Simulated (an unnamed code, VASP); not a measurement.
**Two plane-wave programs on GaN**

```xyz
2
Lattice="3.1742 0.0000 0.0000 -1.5871 2.7489 0.0000 0.0000 0.0000 21.3400" Properties=species:S:1:pos:R:3 pbc="T T T"
Ga    0.0000    1.8326   13.8158
N     0.0000    0.0000   13.8266
```

Alike in both runs: task single point; functional PBEsol; k mesh 12 × 12 × 1; occupations gaussian, width 0.04 eV; no spin polarisation.

|  | VASP | unnamed code |
| --- | --- | --- |
| version | VASP 6.6.1 | unnamed code |
| potentials or method | VASP PAW PBE potentials, release 64 (Ga_d, N), cutoff 520 eV | scalar-relativistic, plane waves, PAW |
| valence electrons in the cell | 18 | 18 |

VASP gave:

- gap on the k mesh at the Fermi level (eV): 2.38
- least direct gap on the mesh (eV): 2.62
- rms of the force components (eV/Å): 0.023

**Question.** Estimate the unnamed code's values.

**Answer.** gap on the k mesh at the Fermi level (eV): 2.38; least direct gap on the mesh (eV): 2.60; rms of the force components (eV/Å): 0.023.

VASP's potentials were made for PBE, not for PBEsol, and the unnamed code warns of the same on its side. Atom by atom the forces differ by 0.001 eV/Å (rms over components).

How long it took:

- unnamed code: 1.9 s of wall time on 2 threads of an Intel Xeon 6975P-C (Granite Rapids), started by `dft run input.yaml --threads 2 --pin off --max-ram 5120MiB --backend cpu --events-out ev --progress --plain --runs-dir out`.

Each time is that of a single run on a host shared with other jobs, which can slow it. A time includes anything else that the run computed. The unnamed code was a development build.
